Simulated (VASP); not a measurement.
Set up this calculation in VASP 6.6.1, as the native input.

```yaml
Task: relaxation of shape and atoms at fixed volume
Functional: PBE
Potentials_or_basis: VASP PAW PBE potentials, release 64 (F)
Cutoff: 600 eV
k_mesh: 18 × 18 × 10
Occupations: fermi-dirac, width 0.05 eV
Spin: no spin polarisation
Dipole_correction: no
Further_INCAR_settings: ALGO = Normal; EDIFF = 1e-06; IBRION = 2; EDIFFG = -0.005; NSW = 50; ISIF = 4
```

The structure of F lies in POSCAR:

```
F
1.0
    2.5126543247      0.0000000000      0.0000000000
   -1.2563271624      2.1760224761      0.0000000000
    0.0000000000      0.0000000000      2.5228013460
F
2
Direct
    0.3333333333      0.6666666667      0.2500000000
    0.6666666667      0.3333333333      0.7500000000
```

These files were run (other wordings do the same):

INCAR

```
ALGO = Normal ; EDIFF = 1E-6
EDIFFG = -0.005 ; ENCUT = 600
GGA = PE ; IBRION = 2
ISIF = 4 ; ISMEAR = -1
LASPH = True ; LCHARG = False
LREAL = False ; LWAVE = False
NELM = 80 ; NSW = 50
PREC = Accurate ; SIGMA = 0.05
```

KPOINTS

```
k-points
0
Gamma
  18 18 10
```

Potentials or basis: VASP PAW PBE potentials, release 64 (F).

Run with:

```sh
$ cat potpaw_PBE.64/F/POTCAR > POTCAR
$ mpirun -np 1 vasp_std > vasp.out
```

Results of the run:

The energy gained by relaxing is 98.2 meV/atom. The ionic steps are 5, the pressure after relaxing is 61.0 GPa and the band gap on the k mesh is zero (bands 7 and 8 overlap by 1.87 eV).

It took 59 s on 1 thread of Intel(R) Xeon(R) Platinum 8488C (Sapphire Rapids), with other jobs on the host, peak memory 0.14 GiB.
